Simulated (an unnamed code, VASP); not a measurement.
## One calculation of Ba3Ti3O11, two programs

```
O Ba Ti
1.0
     4.05977    0.00000    0.00000
     0.04304    5.75642    0.00000
     0.00000    0.00000   23.65004
O Ba Ti
11 3 3
Direct
  0.50551 0.24676 0.32786
  0.50538 0.76507 0.32768
  0.00592 0.00549 0.38576
  0.50757 0.75100 0.44299
  0.50734 0.26025 0.44304
  0.01297 0.50612 0.50000
  0.50733 0.26025 0.55696
  0.50757 0.75100 0.55700
  0.00592 0.00548 0.61424
  0.50538 0.76506 0.67232
  0.50551 0.24675 0.67214
  0.00498 0.50583 0.35931
  0.00217 0.00583 0.50000
  0.00498 0.50582 0.64069
  0.50589 0.00556 0.37560
  0.48680 0.50592 0.50000
  0.50589 0.00555 0.62440
```

Alike in both runs: functional PBE; k mesh 7 × 5 × 1; occupations gaussian, width 0.05 eV; no spin polarisation.

The unnamed code relaxed the structure, and its values are those at the end. VASP's run is a single point on that final structure, the one shown.

```csv
,VASP,unnamed code
version,VASP 6.6.1,unnamed code
potentials or method,"VASP PAW PBE potentials, release 64 (O, Ba_sv, Ti_sv)","scalar-relativistic, plane waves, PAW"
plane-wave cutoff (eV),520,420
valence electrons in the cell,132,132
```

|  | VASP | unnamed code | unnamed code less VASP |
| --- | --- | --- | --- |
| gap on the k mesh at the Fermi level (eV) | none | none | - |
| rms of the force components (eV/Å) | 0.051 | 0.002 | -0.0493 |

A gap of «none» marks a metal or a gap that the smearing closes. The functional is the same, so the differences come from potentials, cutoffs and numerics. The unnamed code's warnings: xc potential rough in thin density.

Neither program's run includes spin-orbit coupling.

Time and hardware:

- unnamed code: 11 min of wall time on 2 threads of an Arm Neoverse V2, started by `dft run input.yaml --threads 2 --pin off --max-ram 5120MiB --backend cpu --events-out ev --progress --plain --runs-dir out`.

Each run was timed once on a host shared with other jobs, which can slow it. The unnamed code's time covers its whole relaxation, of 8 steps. The unnamed code was a development build. These times show the scale of the cost.
